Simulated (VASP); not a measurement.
B2SbN: single point with PBE

The system is B2SbN.

```
N B Sb
1.0
     3.12030    0.00000    0.00000
     0.00000    3.12030    0.00000
     0.00000    0.00000    4.59023
N B Sb
1 2 1
Cartesian
  0.0000 0.0000 0.0000
  0.0000 1.5602 3.7941
  1.5602 0.0000 0.7961
  1.5602 1.5602 2.2951
```

```json
{
  "Program": "VASP 6.6.1",
  "Task": "single point",
  "Functional": "PBE",
  "Potentials or basis": "VASP PAW PBE potentials, release 64 (N, B, Sb)",
  "Cutoff": "600 eV",
  "k mesh": "6 × 6 × 4",
  "Occupations": "fermi-dirac, width 0.02 eV",
  "Spin": "no spin polarisation",
  "Dipole correction": "no",
  "Further INCAR settings": "ALGO = Normal; EDIFF = 1e-06; NBANDS = 16"
}
```

| Item | Value |
| --- | --- |
| Pressure | 6.1 GPa |
| Largest force | 0.339 eV/Å |
| Band gap on the k mesh | zero (bands 8 and 9 overlap by 0.71 eV) |

Forces in eV/Å, atoms in the order of the input:
```
N    0.000  0.000  0.000
B    0.000  0.000  0.339
B    0.000  0.000 -0.339
Sb   0.000  0.000  0.000
```

Stress tensor (GPa, compression positive):
```
5.91 0.00 0.00
0.00 5.91 0.00
0.00 0.00 6.56
```

Levels at points of the mesh, in eV from the Fermi level:
| k point | band 4 | band 5 | band 6 | band 7 | band 8 | band 9 | band 10 | band 11 | band 12 | band 13 |
| --- | --- | --- | --- | --- | --- | --- | --- | --- | --- | --- |
| (0.00, 0.00, 0.00) | -6.74 | -6.74 | -1.57 | -1.04 | 0.41 | 0.41 | 1.48 | 3.64 | 3.64 | 3.99 |
| (0.50, 0.00, 0.00) | -7.84 | -6.43 | -5.94 | -5.92 | -0.36 | 1.69 | 3.29 | 3.34 | 6.26 | 6.53 |
| (0.50, 0.50, 0.00) | -9.62 | -6.34 | -5.52 | -5.52 | -3.68 | 0.57 | 0.87 | 1.37 | 1.37 | 8.04 |
| (0.00, 0.00, 0.50) | -6.51 | -6.51 | -4.68 | -0.91 | -0.91 | 0.02 | 1.40 | 4.74 | 5.53 | 5.53 |
| (0.50, 0.00, 0.50) | -9.89 | -5.90 | -3.49 | -2.93 | 0.02 | 0.04 | 3.21 | 3.75 | 5.38 | 5.71 |
| (0.50, 0.50, 0.50) | -8.84 | -6.78 | -6.78 | -6.76 | -6.34 | 3.46 | 3.79 | 3.79 | 5.24 | 6.24 |

Wall time 34 s on 1 thread of Intel Xeon 8481C (shared host), peak memory 0.19 GiB.

Caveat: the cell stands under pressure; semilocal functionals underestimate gaps, and a narrow one can read as zero; spin-orbit coupling is left out, which moves the levels of the heavy elements.
